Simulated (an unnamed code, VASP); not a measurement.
# Two plane-wave programs on Si4NiPt3

```
CELL_PARAMETERS angstrom
4.78128 -0.00071 -0.00017
-0.00072 4.78152 0.00000
-0.00012 -0.00010 4.94539
ATOMIC_POSITIONS crystal
Si 0.99988 0.00009 0.14445
Si 0.49998 0.50010 0.16948
Si 0.50016 0.99999 0.83587
Si 0.00006 0.49957 0.83586
Ni 0.00000 0.00004 0.67399
Pt 0.50003 0.50006 0.68024
Pt 0.49989 0.00003 0.33003
Pt 0.00000 0.50013 0.33008
```

Change from the starting cell: cell x1, atoms moved at random (sigma 0.1 Å) and cell strained at random (1.5 %), then relaxed without symmetry.

Alike in both runs: functional PBE; k mesh 4 × 4 × 4; occupations gaussian, width 0.2 eV; no spin polarisation.

The unnamed code relaxed the structure, and its values are those at the end. VASP's run is a single point on that final structure, the one shown.

|  | VASP | unnamed code |
| --- | --- | --- |
| version | VASP 6.6.1 | unnamed code |
| potentials or method | VASP PAW PBE potentials, release 64 (Si, Ni, Pt) | scalar-relativistic, plane waves, PAW |
| plane-wave cutoff (eV) | 520 | 420 |
| valence electrons in the cell | 56 | 88 |

```csv
,VASP,unnamed code,unnamed code less VASP
gap on the k mesh at the Fermi level (eV),none,none,-
pressure (GPa),-0.1,0.0,+0.13
rms of the force components (eV/Å),0.005,0.002,-0.0028
```

A gap of «none» marks a metal or a gap that the smearing closes. VASP's potentials hold 56 valence electrons a cell and the unnamed code's 88, so a difference there can come from the potentials and not from the codes.

Neither program's run includes spin-orbit coupling.

Run times:

|  | unnamed code | VASP |
| --- | --- | --- |
| wall time | 56 s | not given |
| run on | 4 threads | 1 core |
| processor | Intel Xeon Platinum 8175M (Skylake/Cascade Lake) | Intel Xeon 6975P-C (Granite Rapids) |
| launch command | `dft run input.yaml --threads 4 --pin off --max-ram 8192MiB --backend cpu --events-out ev --progress --plain --runs-dir out` | `mpirun -np 1 vasp_std > vasp.out` |

Each run was timed once on a shared host, so it is rough. The unnamed code's time covers its whole relaxation, of 8 steps. The unnamed code was a development build. These times show the scale of the cost.
